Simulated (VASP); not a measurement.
The system is TiAlF.

```
CELL_PARAMETERS angstrom
3.32735 0.00000 0.00000
0.00000 3.32735 0.00000
0.00000 0.00000 4.18107
ATOMIC_POSITIONS crystal
Ti 0.50000 0.50000 0.50000
Al 0.00000 0.00000 0.00000
F 0.50000 0.50000 0.00000
```

The cell was generated, and may not be a known phase.

| Quantity | Value |
| --- | --- |
| Program | VASP 6.6.1 |
| Task | relaxation of cell and atoms |
| Functional | PBE |
| Potentials or basis | VASP PAW PBE potentials, release 64 (Ti_sv, Al, F) |
| Cutoff | 600 eV |
| k mesh | 6 × 6 × 4 |
| Occupations | gaussian, width 0.1 eV |
| Spin | no spin polarisation |

At the start: pressure -0.5 GPa; volume 15.43 Å³/atom.

Task: Where does the relaxation end?

Result: Over 8 steps the energy falls by 3.4 meV/atom and the volume is 15.05 Å³/atom (-2.5 %); space group P4/mmm (No. 123, to 0.1 Å) before and after.

The path:
```csv
step,energy change (eV),largest force (eV/Å),pressure (GPa),volume (Å³)
1,0.0000,0.0000,-0.47,46.29
2,-0.0044,0.0000,-0.33,45.98
3,-0.0097,0.0000,0.13,45.26
4,-0.0099,0.0000,0.26,45.08
5,-0.0099,0.0000,0.25,45.06
6,-0.0099,0.0000,0.30,45.01
7,-0.0099,0.0000,-0.24,45.26
8,-0.0101,0.0000,0.03,45.14
```

Final structure:
```xyz
3
Lattice="3.2524 0.0000 0.0000 0.0000 3.2524 0.0000 0.0000 0.0000 4.2668" Properties=species:S:1:pos:R:3 pbc="T T T"
Ti    1.6262    1.6262    2.1334
Al    3.2524    0.0000    0.0000
F     1.6262    1.6262    0.0000
```

Caveat: the k points lie up to 0.37 Å⁻¹ apart in the final cell.

The PBE cell relaxation behind this (3 atoms in its input) took 4 min (wall time) on one MPI rank of Intel Xeon 8259CL. Launch command: `mpirun -np 1 vasp_std > vasp.out`. The host was shared with other jobs, which can slow a run.
